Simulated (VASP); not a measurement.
# MgAg2GeS4 (P1) in VASP: single point with PBEsol

Aim: the single point of MgAg2GeS4 with PBEsol.

Program: VASP 6.6.1. These are calculated values, not measurements. Logs are shortened: lines on timing, memory, paths and dates and some standing lists are left out, and cuts for length are marked.

### Step 1. The cell of the first run

The typed cell holds 8 atoms: a = 6.764 Å, b = 6.763 Å, c = 6.763 Å, α = 130.66°, β = 130.59°, γ = 72.41°.

### Step 2. Single point, PBEsol

Input file INCAR:

```
SYSTEM = MgAg2GeS4
  PREC = Accurate
  ENCUT = 520
  EDIFF = 1E-6
  ISMEAR = -1
  SIGMA = 0.05
  LREAL = .FALSE.
  LASPH = .TRUE.
  NELM = 100
  ALGO = Normal
  ISIF = 2
  LWAVE = .FALSE.
  LCHARG = .FALSE.
  GGA = PS
  NBANDS = 41
```

Input file KPOINTS:

```
Automatic mesh
0
G
  4 4 4
  0 0 0
```

Input file POSCAR:

```
MgAg2GeS4
1.0
   -2.8234285428      2.8272750015      5.4578151502
    2.8230897857     -2.8264609762      5.4574631792
    2.8226804329      2.8258220984     -5.4575647954
Ag Mg Ge S
2 1 1 4
Direct
    0.0038831520     -0.0014295808     -0.0004597130
    0.7547538297      0.2483073094      0.4996616204
    0.2539834605      0.7479589084      0.4991978913
    0.5040762944      0.4981673850     -0.0007231724
    0.1605034269      0.6121759737      1.0064150350
    0.3907224549      0.3914310486      0.5420591475
    0.6105733429      0.1475183749     -0.0077525938
    0.8548516090      0.8419725101      0.4569371510
```

Potentials or basis: VASP PAW PBE potentials, release 64 (Ag, Mg, Ge_d, S).

The run is started by

```bash
cat potpaw_PBE.64/Ag/POTCAR potpaw_PBE.64/Mg/POTCAR potpaw_PBE.64/Ge_d/POTCAR potpaw_PBE.64/S/POTCAR > POTCAR
mpirun -np 1 vasp_std > vasp.out
```

OUTCAR:

```text
SYSTEM = MgAg2GeS4
   PREC = Accurate
   ENCUT = 520
   EDIFF = 1E-6
   ISMEAR = -1
   LREAL = .FALSE.
   LASPH = .TRUE.
   NELM = 100
   ISIF = 2
   GGA = PS

 ion  position               nearest neighbor table
   1  0.004  0.999  1.000-   7 2.52   8 2.52   6 2.52   5 2.52
   2  0.755  0.248  0.500-   5 2.49   8 2.49   7 2.49   6 2.49
   3  0.254  0.748  0.499-   6 2.44   7 2.44   8 2.44   5 2.44
   4  0.504  0.498  0.999-   6 2.24   7 2.24   5 2.24   8 2.24
   5  0.161  0.612  0.006-   4 2.24   3 2.44   2 2.49   1 2.52
   6  0.391  0.391  0.542-   4 2.24   3 2.44   2 2.49   1 2.52
   7  0.611  0.148  0.992-   4 2.24   3 2.44   2 2.49   1 2.52
   8  0.855  0.842  0.457-   4 2.24   3 2.44   2 2.49   1 2.52

  LATTYP: Found a triclinic cell.
 ALAT       =     6.7633292054
 B/A-ratio  =     0.8358453335
 C/A-ratio  =     0.8347620061
 COS(alpha) =     0.0002454975
 COS(beta)  =     0.4174440276
 COS(gamma) =     0.4179292134

  Lattice vectors:

 A1 = (   2.8230897857,  -2.8264609762,   5.4574631792)
 A2 = (   0.0007481099,  -5.6530970999,  -0.0002503548)
 A3 = (   5.6457702186,  -0.0006388778,  -0.0001016162)

Analysis of symmetry for initial positions (statically):
=====================================================================
 Subroutine PRICEL returns:
 Original cell was already a primitive cell.

 Routine SETGRP: Setting up the symmetry group for a
 triclinic supercell.

 Subroutine GETGRP returns: Found  1 space group operations
 (whereof  1 operations were pure point group operations)
 out of a pool of  2 trial point group operations.

The static configuration has the point symmetry C_1 .

Analysis of symmetry for dynamics (positions and initial velocities):
=====================================================================
 Subroutine PRICEL returns:
 Original cell was already a primitive cell.

 Routine SETGRP: Setting up the symmetry group for a
 triclinic supercell.

 Subroutine GETGRP returns: Found  1 space group operations
 (whereof  1 operations were pure point group operations)
 out of a pool of  2 trial point group operations.

The dynamic configuration has the point symmetry C_1 .

 Subroutine INISYM returns: Found  1 space group operations
 (whereof  1 operations are pure point group operations),
 and found     1 'primitive' translations

----------------------------------------------------------------------------------------

                                     Primitive cell

  volume of cell :     174.1865

  direct lattice vectors                    reciprocal lattice vectors
    -2.823428543  2.827275001  5.457815150     0.000021666  0.176890130  0.091601513
     2.823089786 -2.826460976  5.457463179     0.177125403  0.000019383  0.091620200
     2.822680433  2.825822098 -5.457564795     0.177143771  0.176917627 -0.000007696

  length of vectors
     6.764094831  6.763329205  6.762973374     0.199200793  0.199418328  0.250359267

  position of ions in fractional coordinates (direct lattice)
     0.003883152  0.998570419  0.999540287
     0.754753830  0.248307309  0.499661620
     0.253983461  0.747958908  0.499197891
     0.504076294  0.498167385  0.999276828
     0.160503427  0.612175974  0.006415035
     0.390722455  0.391431049  0.542059147
     0.610573343  0.147518375  0.992247406
     0.854851609  0.841972510  0.456937151

  ion indices of the primitive-cell ions
   primitive index   ion index
                 1           1
                 2           2
                 3           3
                 4           4
                 5           5
                 6           6
                 7           7
                 8           8

----------------------------------------------------------------------------------------

 KPOINTS: Automatic mesh

Automatic generation of k-mesh.
 Grid dimensions read from file:
 generate k-points for:    4    4    4

 Generating k-lattice:

  Cartesian coordinates                     Fractional coordinates (reciprocal lattice)
     0.000005416  0.044222533  0.022900378     0.250000000 -0.000000000  0.000000000
     0.044281351  0.000004846  0.022905050     0.000000000  0.250000000  0.000000000
     0.044285943  0.044229407 -0.000001924     0.000000000 -0.000000000  0.250000000

  Length of vectors
     0.049800198  0.049854582  0.062589817

  Shift w.r.t. Gamma in fractional coordinates (k-lattice)
     0.000000000  0.000000000  0.000000000

 Subroutine IBZKPT returns following result:
 ===========================================

 Found     36 irreducible k-points:

 Following reciprocal coordinates:
            Coordinates               Weight
  0.000000  0.000000  0.000000      1.000000
  0.250000  0.000000  0.000000      2.000000
  0.500000  0.000000  0.000000      1.000000
  0.000000  0.250000  0.000000      2.000000
  0.250000  0.250000 -0.000000      2.000000
  0.500000  0.250000  0.000000      2.000000
[... 16 lines left out ...]
  0.000000 -0.250000  0.250000      2.000000
  0.250000 -0.250000  0.250000      2.000000
 [... further k-points ...]
   k-points           NKPTS =     36   k-points in BZ     NKDIM =     36   number of bands    NBANDS=     41
   number of dos      NEDOS =    301   number of ions     NIONS =      8
   total plane-waves  NPLWV = 125000
   dimension x,y,z NGX =    50 NGY =   50 NGZ =   50
   dimension x,y,z NGXF=   100 NGYF=  100 NGZF=  100
   ions per type =               2   1   1   4
   NGX,Y,Z   is equivalent  to a cutoff of  12.29, 12.29, 12.29 a.u.
   NGXF,Y,Z  is equivalent  to a cutoff of  24.58, 24.58, 24.58 a.u.
 SYSTEM =  MgAg2GeS4
   PREC   = accura    normal or accurate (medium, high low for compatibility)
   ISTART =      0    job   : 0-new  1-cont  2-samecut
   ICHARG =      2    charge: 1-file 2-atom 10-const
   ISPIN  =      1    spin polarized calculation?
   LNONCOLLINEAR =      F non collinear calculations
   LSORBIT =      F    spin-orbit coupling
   LASPH  =      T    aspherical Exc in radial PAW
   ENCUT  =  520.0 eV  38.22 Ry    6.18 a.u.  12.58 12.58 12.57*2*pi/ulx,y,z
   NELM   =    100;   NELMIN=  2; NELMDL= -5     # of ELM steps
   EDIFF  = 0.1E-05   stopping-criterion for ELM
   LREAL  =      F    real-space projection
   EDIFFG = 0.1E-04   stopping-criterion for IOM
   NSW    =      0    number of steps for IOM
   IBRION =     -1    ionic relax: 0-MD 1-quasi-New 2-CG
   NFREE  =      0    steps in history (QN), initial steepest desc. (CG)
   ISIF   =      2    stress and relaxation
   ISYM   =      2    0-nonsym 1-usesym 2-fastsym
   POTIM  = 0.5000    time-step for ionic-motion
   TEBEG  =    0.0;   TEEND  =   0.0 temperature during run
   PSTRESS=    0.0 pullay stress
   NELECT =      62.0000    total number of electrons
   NUPDOWN=      -1.0000    fix difference up-down
   EMIN   =  10.00;   EMAX   =-10.00  energy-range for DOS
   EFERMI =   0.00;   METHOD = LEGACY
   ISMEAR =    -1;   SIGMA  =   0.05  broadening in eV -4-tet -1-fermi 0-gaus
   EFERMI_NEDOS =   21; number of points for ismear=-14 and -15
   IALGO  =     38    algorithm
   IMIX   =      4    mixing-type and parameters
     AMIX     =   0.40;   BMIX     =  1.00
     AMIX_MAG =   1.60;   BMIX_MAG =  1.00
  volume/ion in A,a.u.               =      21.77       146.93
  Fermi-wavevector in a.u.,A,eV,Ry     =   1.160203  2.192465 18.314402  1.346071
  Thomas-Fermi vector in A             =   2.296788
   LORBIT       =      0    0 simple, 1 ext, 2 COOP (PROOUT), +10 PAW based schemes
   GGA     = PS    functional components
   LHFCALC =     F    Hartree Fock is set to
   AEXX    =    0.0000 exact exchange contribution
   IVDW    =     0    specifies the selected vdW correction
   LEPSILON=     F    determine dielectric tensor
   LRPA    =     F    only Hartree local field effects (RPA)
 non-spin polarized calculation
  energy-cutoff  :      520.00
  volume of cell :      174.19
 maximum number of plane-waves:      4743
   NGX = 25   NGY = 25   NGZ = 25

 number of electron      62.0000002 magnetization

 Free energy of the ion-electron system (eV)
  ---------------------------------------------------
  ext. energy  EPLUGINS =         0.00000000
  ---------------------------------------------------
  free energy    TOTEN  =       -35.11271710 eV

  energy without entropy =      -35.11271625  energy(sigma->0) =      -35.11271668

 E-fermi :   4.2529     XC(G=0):  -9.6123

 val. band max:        3.6542109674   @ k =   0.0000   0.0000   0.0000
 cond. band min:       4.7923701772   @ k =   0.0000   0.0000   0.0000
 fundamental gap:      1.1381592098
 Fermi energy:         4.2529086133

 k-point     1 :       0.0000    0.0000    0.0000
  band No.  band energies     occupation
      1     -21.2368      2.00000
      2     -21.2357      2.00000
      3     -21.2356      2.00000
      4     -21.1889      2.00000
      5     -21.1865      2.00000
      6     -10.2987      2.00000
[... 33 lines left out ...]
     40       9.2439      0.00000
     41      10.3367      0.00000

 k-point     2 :       0.2500    0.0000    0.0000
  band No.  band energies     occupation
      1     -21.2368      2.00000
      2     -21.2357      2.00000
      3     -21.2356      2.00000
      4     -21.1889      2.00000
      5     -21.1865      2.00000
      6     -10.1834      2.00000
[... 33 lines left out ...]
     40       9.9001      0.00000
     41      10.0565      0.00000

 k-point     3 :       0.5000    0.0000    0.0000
  band No.  band energies     occupation
      1     -21.2368      2.00000
      2     -21.2357      2.00000
      3     -21.2356      2.00000
      4     -21.1888      2.00000
      5     -21.1864      2.00000
      6     -10.0394      2.00000
[... 33 lines left out ...]
     40       9.7444      0.00000
     41       9.9692      0.00000

 k-point     4 :       0.0000    0.2500    0.0000
  band No.  band energies     occupation
      1     -21.2368      2.00000
      2     -21.2357      2.00000
      3     -21.2356      2.00000
      4     -21.1889      2.00000
      5     -21.1865      2.00000
      6     -10.1830      2.00000
[... 825 lines left out ...]
     40       9.8114      0.00000
     41      10.1743      0.00000

 k-point    23 :       0.0000   -0.2500    0.2500
  band No.  band energies     occupation
      1     -21.2368      2.00000
      2     -21.2357      2.00000
      3     -21.2356      2.00000
      4     -21.1889      2.00000
      5     -21.1865      2.00000
      6     -10.1834      2.00000
[... 33 lines left out ...]
     40       9.9002      0.00000
     41      10.0584      0.00000

 k-point    24 :       0.2500   -0.2500    0.2500
  band No.  band energies     occupation
      1     -21.2368      2.00000
      2     -21.2357      2.00000
      3     -21.2356      2.00000
      4     -21.1888      2.00000
      5     -21.1864      2.00000
      6     -10.0403      2.00000
[... 33 lines left out ...]
     40      10.0389      0.00000
     41      10.2534      0.00000

 [... further k-points ...]

------------------------ aborting loop because EDIFF is reached ----------------------------------------

  FORCE on cell =-STRESS in cart. coord.  units (eV):
  Direction    XX          YY          ZZ          XY          YZ          ZX
  --------------------------------------------------------------------------------------
  -------------------------------------------------------------------------------------
  Total       -0.1259705     -0.1537085     -0.1438488      0.0073364     -0.0114669      0.0031902
  in kB       -1.1586835     -1.4138195     -1.3231295      0.0674808     -0.1054730      0.0293441
  external PRESSURE =      -1.2985442 kB  Pullay stress =       0.0000000 kB

 VOLUME and BASIS-vectors are now :
 -----------------------------------------------------------------------------
  energy-cutoff  :      520.00
  volume of cell :      174.19
      direct lattice vectors                 reciprocal lattice vectors
    -2.823428543  2.827275001  5.457815150     0.000021666  0.176890130  0.091601513
     2.823089786 -2.826460976  5.457463179     0.177125403  0.000019383  0.091620200
     2.822680433  2.825822098 -5.457564795     0.177143771  0.176917627 -0.000007696

 POSITION                                       TOTAL-FORCE (eV/Angst)
 -----------------------------------------------------------------------------------
      5.62947      0.01308      0.01580         0.000466      0.001289      0.000766
     -0.01961      2.84402      2.74750         0.000886     -0.002300     -0.003665
      2.80353      0.01465      2.74375         0.000651     -0.002158      0.000233
      2.80379      2.84089      0.01627         0.007218      0.002669      0.003366
      1.29317     -1.25838      4.18192        -0.007882      0.019117      0.009931
      1.53193      1.53008      1.31039         0.011034      0.010438     -0.008274
      1.49334      4.11322     -1.27778         0.008304     -0.014989      0.009356
      1.25314      1.32832      6.76689        -0.020677     -0.014065     -0.011714
 -----------------------------------------------------------------------------------
    total drift:                               -0.000365      0.000451     -0.000451

  FREE ENERGIE OF THE ION-ELECTRON SYSTEM (eV)
  ---------------------------------------------------
  free  energy   TOTEN  =       -35.1127170996 eV

  energy  without entropy=      -35.1127162509  energy(sigma->0) =      -35.11271668
```

It took 9.5 min on 1 thread of Intel Xeon (Emerald Rapids), shared host; peak memory 0.5 GiB.

Results:

| Item | Value |
| --- | --- |
| Free energy | -35.1127 eV |
| Pressure | -0.1 GPa |
| Largest force | 0.028 eV/Å |
| Band gap on the k mesh | 1.14 eV |

Forces on the atoms (eV/Å):
```
Ag   0.000  0.001  0.001
Ag   0.001 -0.002 -0.004
Mg   0.001 -0.002  0.000
Ge   0.007  0.003  0.003
S   -0.008  0.019  0.010
S    0.011  0.010 -0.008
S    0.008 -0.015  0.009
S   -0.021 -0.014 -0.012
```

Caveat: the PAW data sets were made with another functional, which shifts forces and pressure a little.
